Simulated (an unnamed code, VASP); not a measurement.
## Two plane-wave programs on TlPb2

```
Tl Pb
1.0
     0.00000    4.68505    4.68505
     4.68505    0.00000    4.68505
     4.68505    4.68505    0.00000
Tl Pb
2 4
Direct
  0.00000 0.00000 0.00000
  0.25000 0.25000 0.25000
  0.62500 0.62500 0.62500
  0.12500 0.62500 0.62500
  0.62500 0.12500 0.62500
  0.62500 0.62500 0.12500
```

Change from the starting cell: relaxed end of: species swapped into the HfV2 type (Fd-3m, No. 227).

Alike in both runs: task relaxation of cell and atoms; functional PBE; k mesh 8 × 8 × 8; occupations gaussian, width 0.1 eV; no spin polarisation.

|  | VASP | unnamed code |
| --- | --- | --- |
| version | VASP 6.6.1 | unnamed code |
| potentials or method | VASP PAW PBE potentials, release 64 (Tl_d, Pb_d) | scalar-relativistic, plane waves, PAW |
| plane-wave cutoff (eV) | 600 | 420 |
| valence electrons in the cell | 82 | 82 |

```csv
,VASP,unnamed code,unnamed code less VASP
"gap on the k mesh at the Fermi level, each at its own relaxed structure (eV)",none,none,-
relaxed volume (Å³/atom),34.30,34.28,-0.022
relaxed length of the cell vector where the two differ most in proportion (Å),6.627,6.626,-0.0014
```

A gap of «none» marks a metal or a gap that the smearing closes.

Spin-orbit coupling is off throughout.

Cost of the runs:

- unnamed code: 7.2 s of wall time on 4 threads of an Arm Neoverse V2, started by `dft run input.yaml --threads 4 --pin off --max-ram 8192MiB --backend cpu --events-out ev --progress --plain --runs-dir out`.

Each time is that of a single run on a shared host, so it is rough. The unnamed code's time covers its whole relaxation, of 2 steps. The unnamed code was a development build.
